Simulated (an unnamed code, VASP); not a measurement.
**Two plane-wave programs on Tl**

```
Tl
1.0
     0.00000    2.26764    2.26764
     2.26764    0.00000    2.26764
     2.26764    2.26764    0.00000
Tl
1
Direct
  0.00000 0.00000 0.00000
```

Alike in both runs: task relaxation of cell and atoms; functional PBEsol; k mesh 8 × 8 × 8; occupations gaussian, width 0.1 eV; no spin polarisation.

|  | VASP | unnamed code |
| --- | --- | --- |
| version | VASP 6.6.1 | unnamed code |
| potentials or method | VASP PAW PBE potentials, release 64 (Tl_d), cutoff 600 eV | scalar-relativistic, plane waves, PAW |
| valence electrons in the cell | 13 | 13 |

VASP gave:

| Quantity | Value |
| --- | --- |
| gap on the k mesh at the Fermi level, each at its own relaxed structure (eV) | none |
| relaxed volume (Å³/atom) | 28.34 |
| relaxed cell length with the largest relative difference (Å) | 3.422 |

Task: Which values does the unnamed code return?

Result: gap on the k mesh at the Fermi level, each at its own relaxed structure (eV): none; relaxed volume (Å³/atom): 28.52; relaxed cell length with the largest relative difference (Å): 3.430.

VASP's potentials were made for PBE, not for PBEsol. A gap of «none» marks a metal or a gap that the smearing closes.

Spin-orbit coupling is off throughout. Noted on VASP's run: the volume moved by over 15 %.

Cost of the runs:

- unnamed code: 2.6 s of wall time on 1 thread of an Intel Xeon Platinum 8375C (Ice Lake), started by `dft run input.yaml --threads 1 --pin off --max-ram 2560MiB --backend cpu --events-out ev --progress --plain --runs-dir out`.

Each run was timed once on a shared host, so it is rough. The unnamed code's time covers its whole relaxation, of 5 steps. The unnamed code was a development build.
